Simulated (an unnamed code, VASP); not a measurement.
## One calculation of Mo, two programs

Contents of INCAR:

```
ALGO     = Normal         # electronic algorithm
EDIFF    = 1E-7           # SCF threshold, eV
ENCUT    = 520            # plane-wave cutoff, eV
ISIF     = 2              # what is computed and relaxed
ISMEAR   = -1             # smearing method
LASPH    = True           # aspherical terms in the spheres
LCHARG   = False          # write CHGCAR
LREAL    = False          # projectors in reciprocal space
LWAVE    = False          # write WAVECAR
NBANDS   = 43             # bands
NELM     = 60             # most SCF steps
PREC     = Accurate       # precision mode
SIGMA    = 0.08           # smearing width, eV
```

The input KPOINTS:

```
k-points
0
Gamma
  11 11 1
```

POSCAR

```
Mo
1.0
    3.1112033377      0.0000000000      0.0000000000
    0.0000000000      3.1112033377      0.0000000000
    0.0000000000      0.0000000000     22.2224000000
Mo
5
Direct
    0.0000000000      0.0000000000      0.3666937338
    0.5000000000      0.5000000000      0.4285887491
    0.0000000000      0.0000000000      0.4999999989
    0.5000000000      0.5000000000      0.5714112521
    0.0000000000      0.0000000000      0.6333062661
```

Input for the unnamed code:

```yaml
crystal:
  lattice:
    - [3.1112033377, 0.0, 0.0]
    - [0.0, 3.1112033377, 0.0]
    - [0.0, 0.0, 22.2224]
  atoms:
    - { symbol: Mo, position: [0.0, 0.0, 0.3666937338] }
    - { symbol: Mo, position: [0.5, 0.5, 0.4285887491] }
    - { symbol: Mo, position: [0.0, 0.0, 0.4999999989] }
    - { symbol: Mo, position: [0.5, 0.5, 0.5714112521] }
    - { symbol: Mo, position: [0.0, 0.0, 0.6333062661] }
kpoints:
  mp_grid: { grid: [11, 11, 1] }
scf:
  occupations: { method: fermi_dirac, width: 0.08 }
hamiltonian:
  xc: lda
  pseudopotentials: { kind: paw }
output:
  forces: true
  stress: true
  eigenvalues: true
  core_levels:
    shells: { Mo: ["3d"] }
    counted_from: fermi_level
    add_spin: false
```

Alike in both runs: task single point; functional LDA; k mesh 11 × 11 × 1; occupations fermi-dirac, width 0.08 eV; no spin polarisation.

|  | VASP | unnamed code |
| --- | --- | --- |
| version | VASP 6.6.1 | unnamed code |
| potentials or method | VASP PAW LDA potentials, release 64 (Mo_sv) | PAW with the unnamed code's default frozen-core files, scalar-relativistic |
| plane-wave cutoff (eV) | 520 | 420 |
| valence electrons in the cell | 70 | 70 |

|  | VASP | unnamed code | unnamed code less VASP |
| --- | --- | --- | --- |
| rms of the force components (eV/Å) | 0.031 | 0.001 | -0.0293 |

LDA's correlation is that of Perdew and Zunger in VASP and of Perdew and Wang (1992) in the unnamed code. Atom by atom the forces differ by 0.032 eV/Å (rms over components).

Cost of the runs:

|  | unnamed code | VASP |
| --- | --- | --- |
| wall time | 20 s | not given |
| run on | 2 threads | 1 core |
| processor | Intel Xeon Platinum 8488C (Sapphire Rapids) | AMD EPYC 9R45 (Zen 5) |
| launch command | `dft run input.yaml --threads 2 --pin off --max-ram 4096MiB --backend cpu --events-out ev --progress --plain --runs-dir out` | `mpirun -np 1 vasp_std > vasp.out` |

Each run was timed once on a shared host, so it is rough. A time includes anything else that the run computed. The unnamed code was a development build. These times show the scale of the cost.
